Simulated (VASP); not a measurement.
Crystal: Ga2GeO5.

```
Ga Ge O
1.0
     0.00000    3.70761    3.70761
     3.70761    0.00000    3.70761
     3.70761    3.70761    0.00000
Ga Ge O
2 1 5
Direct
  0.00000 0.00000 0.00000
  0.50000 0.50000 0.50000
  0.75000 0.75000 0.75000
  0.38228 0.38228 0.38228
  0.38228 0.38228 0.85316
  0.38228 0.85316 0.38228
  0.85316 0.38228 0.38228
  0.25000 0.25000 0.25000
```

The cell was generated, and may not be a known phase.

| Item | Value |
| --- | --- |
| Program | VASP 6.6.1 |
| Task | relaxation of cell and atoms |
| Functional | PBE |
| Potentials or basis | VASP PAW PBE potentials, release 64 (Ga_d, Ge_d, O) |
| Cutoff | 600 eV |
| k mesh | 3 × 3 × 3 |
| Occupations | gaussian, width 0.15 eV |
| Spin | no spin polarisation |

At the start: pressure 53.7 GPa; volume 12.74 Å³/atom.

**Question.** Where does the relaxation end?

**Answer.** Over 10 steps the energy falls by 905.5 meV/atom and the volume is 17.06 Å³/atom (+33.9 %); space group F-43m (No. 216, to 0.1 Å) before and after.

The path:
```csv
step,energy change (eV),largest force (eV/Å),pressure (GPa),volume (Å³)
1,0.0000,13.6498,53.68,101.93
2,0.9200,10.8983,9.60,178.78
3,-5.3696,3.8868,5.94,128.46
4,-5.6821,3.7684,7.28,125.25
5,-6.0680,1.1111,16.75,113.19
6,-6.1271,2.6851,11.84,117.99
7,-6.1511,2.3231,13.01,116.65
8,-7.2238,0.4972,-0.64,137.82
9,-7.2243,0.4719,-0.82,138.28
10,-7.2442,0.0298,0.29,136.45
```

Final structure:
```cif
data_structure
_symmetry_space_group_name_H-M 'P 1'
_symmetry_Int_Tables_number 1
_cell_length_a 5.7786
_cell_length_b 5.7786
_cell_length_c 5.7786
_cell_angle_alpha 60.000
_cell_angle_beta 60.000
_cell_angle_gamma 60.000
_cell_volume 136.45
loop_
_atom_site_label
_atom_site_type_symbol
_atom_site_fract_x
_atom_site_fract_y
_atom_site_fract_z
_atom_site_occupancy
Ga1 Ga 0.00000 0.00000 0.00000 1
Ga2 Ga 0.50000 0.50000 0.50000 1
Ge1 Ge 0.75000 0.75000 0.75000 1
O1 O 0.37111 0.37111 0.37111 1
O2 O 0.37111 0.37111 0.88666 1
O3 O 0.37111 0.88666 0.37111 1
O4 O 0.88666 0.37111 0.37111 1
O5 O 0.25000 0.25000 0.25000 1
```

Caveat: the k points lie up to 0.44 Å⁻¹ apart in the final cell; the volume moved by over 15 % at a fixed basis, so the end points are rough.

The PBE cell relaxation behind this (8 atoms in its input) took 10 min (wall time) on one MPI rank of Intel Xeon 8481C. Launch command: `mpirun -np 1 vasp_std > vasp.out`. The host was shared, so the time is rough.
